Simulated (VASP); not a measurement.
# NbTe in VASP: notebook

Runs on NbTe. Level: LDA. Tasks: single point.

Program: VASP 6.6.1. These are calculated values, not measurements. Logs are shortened: lines on timing, memory, paths and dates and some standing lists are left out, and cuts for length are marked.

## Step 1: The cell of the first run

It takes space group P-6m2 (No. 187, hexagonal). The conventional cell has a = 3.703 Å, b = 3.703 Å, c = 3.694 Å, α = 90.00°, β = 90.00°, γ = 120.00°. Within 3.8 Å of Te (site symmetry -6m2) lie 6 Nb at 2.83 Å and 8 Te at 3.69 to 3.70 Å. Within 3.8 Å of Nb (site symmetry -6m2) lie 6 Te at 2.83 Å and 8 Nb at 3.69 to 3.70 Å.

## Step 2: Single point, LDA

INCAR reads:

```
PREC = Accurate
ENCUT = 500
EDIFF = 1E-6
ISMEAR = -1
SIGMA = 0.05
LREAL = F
LASPH = T
NELM = 120
ALGO = Normal
ISIF = 2
LWAVE = F
LCHARG = T
GGA = CA
LELF = T
LVHAR = T
NBANDS = 16
GGA_COMPAT = F
```

KPOINTS reads:

```
regular mesh
0
Gamma
  10 10 9
```

POSCAR reads:

```
NbTe
1.0
    3.7029743866      0.0000000000      0.0000000000
   -1.8514871933      3.2068698884      0.0000000000
    0.0000000000      0.0000000000      3.6942110000
Te Nb
1 1
Direct
    0.6666666667      0.3333333333      0.0000000000
    0.0000000000      0.0000000000      0.5000000000
```

Potentials or basis: VASP PAW LDA potentials, release 64 (Te, Nb_sv).

Started as:

```console
$ cat potpaw_LDA.64/Te/POTCAR potpaw_LDA.64/Nb_sv/POTCAR > POTCAR
$ mpirun -np 1 vasp_std > vasp.out
```

OUTCAR:

```text
PREC = Accurate
   ENCUT = 500
   EDIFF = 1E-6
   ISMEAR = -1
   LREAL = F
   LASPH = T
   NELM = 120
   ISIF = 2
   GGA = CA

 ion  position               nearest neighbor table
   1  0.667  0.333  0.000-   2 2.83   2 2.83   2 2.83   2 2.83   2 2.83   2 2.83
   2  0.000  0.000  0.500-   1 2.83   1 2.83   1 2.83   1 2.83   1 2.83   1 2.83

  LATTYP: Found a hexagonal cell.
 ALAT       =     3.7029743866
 C/A-ratio  =     0.9976334196

  Lattice vectors:

 A1 = (   3.7029743866,   0.0000000000,   0.0000000000)
 A2 = (  -1.8514871933,   3.2068698884,   0.0000000000)
 A3 = (   0.0000000000,   0.0000000000,   3.6942110000)

Analysis of symmetry for initial positions (statically):
=====================================================================
 Subroutine PRICEL returns:
 Original cell was already a primitive cell.

 Routine SETGRP: Setting up the symmetry group for a
 hexagonal supercell.

 Subroutine GETGRP returns: Found 12 space group operations
 (whereof 12 operations were pure point group operations)
 out of a pool of 24 trial point group operations.

The static configuration has the point symmetry D_3h.

Analysis of symmetry for dynamics (positions and initial velocities):
=====================================================================
 Subroutine PRICEL returns:
 Original cell was already a primitive cell.

 Routine SETGRP: Setting up the symmetry group for a
 hexagonal supercell.

 Subroutine GETGRP returns: Found 12 space group operations
 (whereof 12 operations were pure point group operations)
 out of a pool of 24 trial point group operations.

The dynamic configuration has the point symmetry D_3h.

 Subroutine INISYM returns: Found 12 space group operations
 (whereof 12 operations are pure point group operations),
 and found     1 'primitive' translations

----------------------------------------------------------------------------------------

                                     Primitive cell

  volume of cell :      43.8686

  direct lattice vectors                    reciprocal lattice vectors
     3.702974387  0.000000000  0.000000000     0.270053178  0.155915275  0.000000000
    -1.851487193  3.206869888  0.000000000     0.000000000  0.311830550  0.000000000
     0.000000000  0.000000000  3.694211000     0.000000000  0.000000000  0.270693796

  length of vectors
     3.702974387  3.702974387  3.694211000     0.311830550  0.311830550  0.270693796

  position of ions in fractional coordinates (direct lattice)
     0.666666667  0.333333333  0.000000000
     0.000000000  0.000000000  0.500000000

  ion indices of the primitive-cell ions
   primitive index   ion index
                 1           1
                 2           2

----------------------------------------------------------------------------------------

 KPOINTS: regular mesh

Automatic generation of k-mesh.
 Grid dimensions read from file:
 generate k-points for:   10   10    9

 Generating k-lattice:

  Cartesian coordinates                     Fractional coordinates (reciprocal lattice)
     0.027005318  0.015591527  0.000000000     0.100000000  0.000000000  0.000000000
     0.000000000  0.031183055  0.000000000     0.000000000  0.100000000  0.000000000
     0.000000000  0.000000000  0.030077088     0.000000000  0.000000000  0.111111111

  Length of vectors
     0.031183055  0.031183055  0.030077088

  Shift w.r.t. Gamma in fractional coordinates (k-lattice)
     0.000000000  0.000000000  0.000000000

 Subroutine IBZKPT returns following result:
 ===========================================

 Found     70 irreducible k-points:

 Following reciprocal coordinates:
            Coordinates               Weight
  0.000000  0.000000  0.000000      1.000000
  0.100000 -0.000000  0.000000      6.000000
  0.200000 -0.000000  0.000000      6.000000
  0.300000  0.000000  0.000000      6.000000
  0.400000 -0.000000  0.000000      6.000000
  0.500000 -0.000000  0.000000      3.000000
[... 16 lines left out ...]
  0.300000  0.100000  0.111111     24.000000
  0.400000  0.100000  0.111111     24.000000
 [... further k-points ...]
   k-points           NKPTS =     70   k-points in BZ     NKDIM =     70   number of bands    NBANDS=     16
   number of dos      NEDOS =    301   number of ions     NIONS =      2
   total plane-waves  NPLWV =  21952
   dimension x,y,z NGX =    28 NGY =   28 NGZ =   28
   dimension x,y,z NGXF=    56 NGYF=   56 NGZF=   56
   ions per type =               1   1
   NGX,Y,Z   is equivalent  to a cutoff of  12.57, 12.57, 12.60 a.u.
   NGXF,Y,Z  is equivalent  to a cutoff of  25.14, 25.14, 25.20 a.u.
 SYSTEM =  unknown system
   PREC   = accura    normal or accurate (medium, high low for compatibility)
   ISTART =      0    job   : 0-new  1-cont  2-samecut
   ICHARG =      2    charge: 1-file 2-atom 10-const
   ISPIN  =      1    spin polarized calculation?
   LNONCOLLINEAR =      F non collinear calculations
   LSORBIT =      F    spin-orbit coupling
   LASPH  =      T    aspherical Exc in radial PAW
   ENCUT  =  500.0 eV  36.75 Ry    6.06 a.u.   6.75  6.75  6.74*2*pi/ulx,y,z
   NELM   =    120;   NELMIN=  2; NELMDL= -5     # of ELM steps
   EDIFF  = 0.1E-05   stopping-criterion for ELM
   LREAL  =      F    real-space projection
   EDIFFG = 0.1E-04   stopping-criterion for IOM
   NSW    =      0    number of steps for IOM
   IBRION =     -1    ionic relax: 0-MD 1-quasi-New 2-CG
   NFREE  =      0    steps in history (QN), initial steepest desc. (CG)
   ISIF   =      2    stress and relaxation
   ISYM   =      2    0-nonsym 1-usesym 2-fastsym
   POTIM  = 0.5000    time-step for ionic-motion
   TEBEG  =    0.0;   TEEND  =   0.0 temperature during run
   PSTRESS=    0.0 pullay stress
   NELECT =      19.0000    total number of electrons
   NUPDOWN=      -1.0000    fix difference up-down
   EMIN   =  10.00;   EMAX   =-10.00  energy-range for DOS
   EFERMI =   0.00;   METHOD = LEGACY
   ISMEAR =    -1;   SIGMA  =   0.05  broadening in eV -4-tet -1-fermi 0-gaus
   EFERMI_NEDOS =   21; number of points for ismear=-14 and -15
   IALGO  =     38    algorithm
   IMIX   =      4    mixing-type and parameters
     AMIX     =   0.40;   BMIX     =  1.00
     AMIX_MAG =   1.60;   BMIX_MAG =  1.00
  volume/ion in A,a.u.               =      21.93       148.02
  Fermi-wavevector in a.u.,A,eV,Ry     =   1.238630  2.340671 20.874103  1.534203
  Thomas-Fermi vector in A             =   2.373147
   LORBIT       =      0    0 simple, 1 ext, 2 COOP (PROOUT), +10 PAW based schemes
   GGA     = CA    functional components
   LHFCALC =     F    Hartree Fock is set to
   AEXX    =    0.0000 exact exchange contribution
   IVDW    =     0    specifies the selected vdW correction
   LEPSILON=     F    determine dielectric tensor
   LRPA    =     F    only Hartree local field effects (RPA)
 non-spin polarized calculation
  energy-cutoff  :      500.00
  volume of cell :       43.87
 maximum number of plane-waves:      1141
 NGX is ok and might be reduce to    28
   NGX = 13   NGY = 13   NGZ = 13

 number of electron      18.9999998 magnetization

 Free energy of the ion-electron system (eV)
  ---------------------------------------------------
  ext. energy  EPLUGINS =         0.00000000
  ---------------------------------------------------
  free energy    TOTEN  =       -15.45652802 eV

  energy without entropy =      -15.44351210  energy(sigma->0) =      -15.45002006

 E-fermi :  10.8469     XC(G=0): -11.4504

 val. band max:       10.8453013122   @ k =   0.2000   0.1000   0.4444
 cond. band min:      10.8908531903   @ k =   0.2000  -0.0000   0.0000
 fundamental gap:      0.0455518780
 Fermi energy:        10.8468849272

 k-point     1 :       0.0000    0.0000    0.0000
  band No.  band energies     occupation
      1     -44.3963      2.00000
      2     -20.7477      2.00000
      3     -20.5592      2.00000
      4     -20.5592      2.00000
      5      -3.3711      2.00000
      6       7.7298      2.00000
[... 8 lines left out ...]
     15      16.7932      0.00000
     16      17.8928      0.00000

 k-point     2 :       0.1000   -0.0000    0.0000
  band No.  band energies     occupation
      1     -44.3954      2.00000
      2     -20.7455      2.00000
      3     -20.5724      2.00000
      4     -20.5623      2.00000
      5      -3.2504      2.00000
      6       7.1742      2.00000
[... 8 lines left out ...]
     15      16.6475      0.00000
     16      18.3902      0.00000

 k-point     3 :       0.2000   -0.0000    0.0000
  band No.  band energies     occupation
      1     -44.3932      2.00000
      2     -20.7398      2.00000
      3     -20.6066      2.00000
      4     -20.5704      2.00000
      5      -2.9092      2.00000
      6       6.1353      2.00000
[... 8 lines left out ...]
     15      17.1582      0.00000
     16      19.1832      0.00000

 k-point     4 :       0.3000    0.0000    0.0000
  band No.  band energies     occupation
      1     -44.3903      2.00000
      2     -20.7327      2.00000
      3     -20.6485      2.00000
      4     -20.5804      2.00000
      5      -2.4198      2.00000
      6       5.0005      2.00000
[... 8 lines left out ...]
     15      17.9197      0.00000
     16      19.4598      0.00000
[... 324 lines left out ...]
 k-point    22 :       0.2000    0.1000    0.1111
  band No.  band energies     occupation
      1     -44.3907      2.00000
      2     -20.7479      2.00000
      3     -20.6290      2.00000
      4     -20.5786      2.00000
      5      -2.5123      2.00000
      6       5.5725      2.00000
[... 8 lines left out ...]
     15      17.3392      0.00000
     16      18.8870      0.00000

 k-point    23 :       0.3000    0.1000    0.1111
  band No.  band energies     occupation
      1     -44.3882      2.00000
      2     -20.7410      2.00000
      3     -20.6640      2.00000
      4     -20.5898      2.00000
      5      -2.0405      2.00000
      6       4.6132      2.00000
[... 8 lines left out ...]
     15      17.1011      0.00000
     16      19.2680      0.00000

 k-point    24 :       0.4000    0.1000    0.1111
  band No.  band energies     occupation
      1     -44.3866      2.00000
      2     -20.7366      2.00000
      3     -20.6855      2.00000
      4     -20.5968      2.00000
      5      -1.6917      2.00000
      6       3.9969      2.00000
[... 8 lines left out ...]
     15      16.9217      0.00000
     16      19.1533      0.00000

 [... further k-points ...]
[... 5 lines left out ...]
  --------------------------------------------------------------------------------------
  -------------------------------------------------------------------------------------
  Total       -1.9446839     -1.9446839     -2.2449699      0.0000000      0.0000000      0.0000000
  in kB      -71.0241180    -71.0241180    -81.9912213      0.0000000      0.0000000      0.0000000
  external PRESSURE =     -74.6798191 kB  Pullay stress =       0.0000000 kB

 VOLUME and BASIS-vectors are now :
 -----------------------------------------------------------------------------
  energy-cutoff  :      500.00
  volume of cell :       43.87
      direct lattice vectors                 reciprocal lattice vectors
     3.702974387  0.000000000  0.000000000     0.270053178  0.155915275  0.000000000
    -1.851487193  3.206869888  0.000000000     0.000000000  0.311830550  0.000000000
     0.000000000  0.000000000  3.694211000     0.000000000  0.000000000  0.270693796

 POSITION                                       TOTAL-FORCE (eV/Angst)
 -----------------------------------------------------------------------------------
      1.85149      1.06896      0.00000         0.000000      0.000000      0.000000
      0.00000      0.00000      1.84711        -0.000000      0.000000      0.000000
 -----------------------------------------------------------------------------------
    total drift:                               -0.000000      0.000000      0.000000

  FREE ENERGIE OF THE ION-ELECTRON SYSTEM (eV)
  ---------------------------------------------------
  free  energy   TOTEN  =       -15.4565280163 eV

  energy  without entropy=      -15.4435121006  energy(sigma->0) =      -15.45002006
```

Wall time 53 s (1 thread of Intel Xeon Platinum 8259CL at 2.50GHz (Skylake/Cascade Lake), shared host); peak memory 0.17 GiB.

Results:

```yaml
Free_energy: -15.4565 eV
Pressure: -7.5 GPa
Band_gap_on_the_k_mesh: zero (an odd number of electrons rules out a gap without spin polarisation)
```

Levels at points of the mesh, in eV from the Fermi level:
```csv
k point,band 6,band 7,band 8,band 9,band 10,band 11,band 12,band 13,band 14,band 15
"(0.00, 0.00, 0.00)",-3.12,-3.12,-2.96,-2.29,0.16,0.16,2.46,2.46,2.84,5.95
"(0.50, 0.00, 0.00)",-7.13,-3.79,-2.59,-2.55,-0.16,1.25,1.50,3.05,3.85,5.74
```

Caveat: the cell stands under tension; spin-orbit coupling is left out, which moves the levels of the heavy elements; an odd number of electrons without spin polarisation forces a metal; a magnetic or distorted state may lie lower.

## Step 3: Single point, LDA

This run uses another cell than the first one, of 22.59 Å³/atom.

INCAR reads:

```
  ALGO = Normal
  EDIFF = 1E-6
  ENCUT = 500
  GGA = CA
  GGA_COMPAT = False
  ISIF = 2
  ISMEAR = -1
  LASPH = True
  LCHARG = False
  LREAL = False
  LWAVE = False
  NBANDS = 16
  NELM = 120
  PREC = Accurate
  SIGMA = 0.05
```

KPOINTS reads:

```
k-points
0
Gamma
  10 10 9
```

POSCAR reads:

```
NbTe
1.0
    3.7396398839      0.0000000000      0.0000000000
   -1.8698199419      3.2386231405      0.0000000000
    0.0000000000      0.0000000000      3.7307897254
Te Nb
1 1
Direct
    0.6666666667      0.3333333333      0.0000000000
    0.0000000000      0.0000000000      0.5000000000
```

Potentials or basis: VASP PAW LDA potentials, release 64 (Te, Nb_sv).

Started as:

```console
$ cat potpaw_LDA.64/Te/POTCAR potpaw_LDA.64/Nb_sv/POTCAR > POTCAR
$ mpirun -np 1 vasp_std > vasp.out
```

It took 58 s on 1 thread of Intel Xeon Platinum 8259CL at 2.50GHz (Skylake/Cascade Lake), shared host; peak memory 0.17 GiB.

It converged, with:

```
Free energy            : -15.3833 eV
Pressure               : -10.4 GPa
Band gap on the k mesh : zero (an odd number of electrons rules out a gap without spin polarisation)
```

Stress tensor (GPa, compression positive):
```
 -9.75   0.00   0.00
  0.00  -9.75   0.00
  0.00   0.00 -11.69
```

Levels at points of the mesh, in eV from the Fermi level:
```tsv
k point	band 8	band 9	band 10	band 11	band 12	band 13
(0.00, 0.00, 0.00)	-2.83	-2.30	0.15	0.15	2.35	2.35
(0.50, 0.00, 0.00)	-2.53	-2.47	-0.16	1.20	1.42	2.94
```

Caveat: the cell stands under tension; spin-orbit coupling is left out, which moves the levels of the heavy elements; an odd number of electrons without spin polarisation forces a metal; a magnetic or distorted state may lie lower.

## Step 4: Single point, LDA

This run uses another cell than the first one, of 23.25 Å³/atom.

INCAR reads:

```
SYSTEM = NbTe
  ALGO = Normal
  EDIFF = 1E-6
  ENCUT = 500
  GGA_COMPAT = .FALSE.
  ISIF = 2
  ISMEAR = -1
  LASPH = .TRUE.
  LCHARG = .FALSE.
  LREAL = .FALSE.
  LWAVE = .FALSE.
  NBANDS = 16
  NELM = 120
  PREC = Accurate
  SIGMA = 0.05
```

KPOINTS reads:

```
k-points
0
G
  10 10 9
  0 0 0
```

POSCAR reads:

```
NbTe
1.0
    3.7756001657      0.0000000000      0.0000000000
   -1.8878000828      3.2697656581      0.0000000000
    0.0000000000      0.0000000000      3.7666649043
Te Nb
1 1
Direct
    0.6666666667      0.3333333333      0.0000000000
    0.0000000000      0.0000000000      0.5000000000
```

Started as:

```console
$ cat potpaw_LDA.64/Te/POTCAR potpaw_LDA.64/Nb_sv/POTCAR > POTCAR
$ mpirun -np 1 vasp_std > vasp.out
```

Run time: 56 s. Hardware: 1 thread of Intel Xeon Platinum 8259CL at 2.50GHz (Skylake/Cascade Lake), shared host; peak memory 0.17 GiB.

The run converged. Its results:

```yaml
Free_energy: -15.2880 eV
Pressure: -12.8 GPa
Band_gap_on_the_k_mesh: zero (an odd number of electrons rules out a gap without spin polarisation)
```

Stress tensor (GPa, compression positive):
```
-11.96   0.00   0.00
  0.00 -11.96   0.00
  0.00   0.00 -14.59
```

Levels at points of the mesh, in eV from the Fermi level:
| k point | band 8 | band 9 | band 10 | band 11 | band 12 | band 13 |
| --- | --- | --- | --- | --- | --- | --- |
| (0.00, 0.00, 0.00) | -2.71 | -2.29 | 0.15 | 0.15 | 2.24 | 2.24 |
| (0.50, 0.00, 0.00) | -2.51 | -2.36 | -0.15 | 1.16 | 1.35 | 2.83 |

Caveat: the cell stands under tension; spin-orbit coupling is left out, which moves the levels of the heavy elements; an odd number of electrons without spin polarisation forces a metal; a magnetic or distorted state may lie lower.

(Continued in part 2 of 2.)

The gap in the log of VASP goes by the Fermi energy; the results here count the filled bands.